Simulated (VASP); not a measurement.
The system is HCl.

```
CELL_PARAMETERS angstrom
0.00000 3.40819 3.40834
1.53041 0.00000 3.40834
1.53041 3.40819 0.00000
ATOMIC_POSITIONS crystal
H 0.00000 0.00000 0.00000
Cl 0.50000 0.50000 0.50000
```

Base run:

```yaml
Program: VASP 6.6.1
Functional: HSE06
Potentials_or_basis: VASP PAW PBE potentials, release 64 (H, Cl)
Cutoff: 520 eV
k_mesh: 6 × 6 × 6
Occupations: gaussian, width 0.01 eV
Spin: no spin polarisation
```

Its results: band gap on the k mesh 3.93 eV (least direct gap 4.30 eV); pressure 0.8 GPa.

**Question.** The run is repeated on the same cell with these changes: functional from HSE06 to PBE0; further incar settings from ALGO = Normal; EDIFF = 1e-07; NBANDS = 11 to ALGO = Normal; EDIFF = 1e-06; NBANDS = 11. What comes out?

**Answer.** Band gap on the k mesh 4.70 eV (least direct gap 5.04 eV); pressure 0.7 GPa.

Caveats: the PAW data sets were made with another functional, which shifts forces and pressure a little.

A k mesh can miss the band edges.

Wall time of the runs with 2 atoms in the input: PBE0 single point, 16 min; HSE06 single point, 18 min. They ran on one MPI rank of Intel Xeon Platinum 8559C (Emerald Rapids). Launch command: `mpirun -np 1 vasp_std > vasp.out`. Each time covers all that its run computed. The hosts were shared with other jobs.
